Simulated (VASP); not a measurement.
Set up this calculation in VASP 6.6.1, as the native input.

```yaml
Task: single point
Functional: PBE
Potentials_or_basis: VASP PAW PBE potentials, release 64 (Cr_pv)
Cutoff: 500 eV
k_mesh: 15 × 15 × 15
Occupations: gaussian, width 0.1 eV
Spin: no spin polarisation
Dipole_correction: no
Further_INCAR_settings: ALGO = Normal; EDIFF = 1e-06; NBANDS = 12
```

The structure of Cr lies in POSCAR:

```
Cr
1.0
   -1.4243177237      1.4243177237      1.4243177237
    1.4243177237     -1.4243177237      1.4243177237
    1.4243177237      1.4243177237     -1.4243177237
Cr
1
Direct
    0.0000000000      0.0000000000      0.0000000000
```

The input as run:

INCAR

```
  ALGO = Normal
  EDIFF = 1E-6
  ENCUT = 500
  GGA = PE
  GGA_COMPAT = F
  ISIF = 2
  ISMEAR = 0
  LASPH = T
  LCHARG = F
  LREAL = F
  LWAVE = F
  NBANDS = 12
  NELM = 120
  PREC = Accurate
  SIGMA = 0.1
```

KPOINTS

```
k-points
0
Gamma
  15 15 15
```

Potentials or basis: VASP PAW PBE potentials, release 64 (Cr_pv).

The run is started by

```sh
$ cat potpaw_PBE.64/Cr_pv/POTCAR > POTCAR
$ mpirun -np 1 vasp_std > vasp.out
```

It gave:

* Pressure: -0.9 GPa
* Band gap on the k mesh: zero (band 6 reaches 13.29 eV, above the bottom of band 7 at 10.06 eV)

Caveat: the run has no spin polarisation.

It took 7.1 s on 1 thread of Intel(R) Xeon(R) 6975P-C (Granite Rapids), on a shared host, peak memory 0.12 GiB.
